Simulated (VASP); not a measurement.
The system is WS2.

```
W S
1.0
     5.51626    0.00000    0.00000
     0.00000    5.62432    0.00000
     0.00000    0.00000    3.67316
W S
2 4
Direct
  0.50000 0.50000 0.50000
  0.00000 0.00000 0.00000
  0.78583 0.17982 0.50000
  0.21417 0.82018 0.50000
  0.28583 0.32018 0.00000
  0.71417 0.67982 0.00000
```

```yaml
Program: VASP 6.6.1
Task: relaxation of cell and atoms
Functional: PBEsol
Potentials_or_basis: VASP PAW PBE potentials, release 64 (W_sv, S)
Cutoff: 600 eV
k_mesh: 4 × 4 × 6
Occupations: fermi-dirac, width 0.03 eV
Spin: no spin polarisation
```

At the start: pressure -4.5 GPa; volume 18.99 Å³/atom.

**Question.** How do energy, volume and symmetry change on relaxing?

**Answer.** Over 37 steps the energy falls by 211.6 meV/atom and the volume is 16.35 Å³/atom (-13.9 %); space group Pnnm (No. 58, to 0.1 Å) before and after.

The path:
| step | energy change (eV) | largest force (eV/Å) | pressure (GPa) | volume (Å³) |
| --- | --- | --- | --- | --- |
| 1 | 0.0000 | 0.6068 | -4.50 | 113.96 |
| 2 | -0.3333 | 1.3347 | 7.94 | 105.23 |
| 3 | -0.3349 | 1.2890 | 7.16 | 105.69 |
| 4 | -0.5845 | 1.1386 | 6.11 | 105.67 |
| 5 | -0.8925 | 0.5080 | 3.85 | 105.04 |
| 6 | -0.9007 | 0.5587 | 4.00 | 105.15 |
| 7 | -0.9523 | 0.1477 | -0.77 | 107.94 |
| 8 | -0.9524 | 0.1660 | -0.53 | 107.79 |
| 9 | -0.9555 | 0.1237 | -0.18 | 107.50 |
| 10 | -0.9564 | 0.1121 | 0.18 | 107.21 |
| 11 | -0.9582 | 0.1155 | 0.08 | 107.22 |
| 12 | -0.9628 | 0.1442 | -0.23 | 107.27 |
| 13 | -0.9694 | 0.2364 | -0.87 | 107.36 |
| 14 | -0.9730 | 0.4262 | -2.20 | 107.54 |
| 15 | -0.9733 | 0.4273 | -2.20 | 107.52 |
| 16 | -0.9743 | 0.4306 | -2.19 | 107.48 |
| 17 | -0.9763 | 0.4370 | -2.19 | 107.41 |
| 18 | -0.9805 | 0.4491 | -2.19 | 107.25 |
| 19 | -0.9891 | 0.4710 | -2.21 | 106.94 |
| 20 | -1.0081 | 0.5080 | -2.34 | 106.31 |
| 21 | -1.0422 | 0.5784 | -2.80 | 105.05 |
| 22 | -1.0212 | 0.7004 | -4.31 | 102.52 |
| 23 | -1.0547 | 0.5997 | -3.16 | 104.28 |
| 24 | -1.0912 | 0.5490 | -2.06 | 102.84 |
| 25 | -1.1379 | 0.4157 | 0.42 | 99.69 |
| 26 | -1.0669 | 0.0199 | 5.25 | 93.56 |
| 27 | -1.1451 | 0.3350 | 1.39 | 98.67 |
| 28 | -1.1906 | 0.3132 | 1.11 | 98.23 |
| 29 | -1.2552 | 0.2201 | 0.29 | 96.88 |
| 30 | -1.2552 | 0.2208 | 0.32 | 96.94 |
| 31 | -1.2604 | 0.1480 | 0.18 | 97.20 |
| 32 | -1.2647 | 0.0378 | -0.11 | 97.86 |
| 33 | -1.2686 | 0.0266 | -0.05 | 98.06 |
| 34 | -1.2691 | 0.0234 | -0.01 | 98.16 |
| 35 | -1.2694 | 0.0031 | -0.02 | 98.14 |
| 36 | -1.2694 | 0.0163 | -0.02 | 98.12 |
| 37 | -1.2695 | 0.0072 | 0.03 | 98.10 |

Final structure:
```cif
data_structure
_symmetry_space_group_name_H-M 'P 1'
_symmetry_Int_Tables_number 1
_cell_length_a 5.2784
_cell_length_b 5.9742
_cell_length_c 3.1108
_cell_angle_alpha 90.000
_cell_angle_beta 90.000
_cell_angle_gamma 90.000
_cell_volume 98.10
loop_
_atom_site_label
_atom_site_type_symbol
_atom_site_fract_x
_atom_site_fract_y
_atom_site_fract_z
_atom_site_occupancy
W1 W 0.50000 0.50000 0.50000 1
W2 W 0.00000 0.00000 0.00000 1
S1 S 0.69750 0.14378 0.50000 1
S2 S 0.30250 0.85622 0.50000 1
S3 S 0.19750 0.35622 0.00000 1
S4 S 0.80250 0.64378 0.00000 1
```

Caveat: a cell axis changed by over 15 % at a fixed basis, so the end point is rough; the PAW data sets were made with another functional, which shifts forces and pressure a little.

Cost: the PBEsol cell relaxation behind this (6 atoms in its input) took 27 min of wall time on one MPI rank of Intel Xeon 6975P-C (Granite Rapids). The command was `mpirun -np 1 vasp_std > vasp.out`. The host was shared with other jobs, which can slow a run.
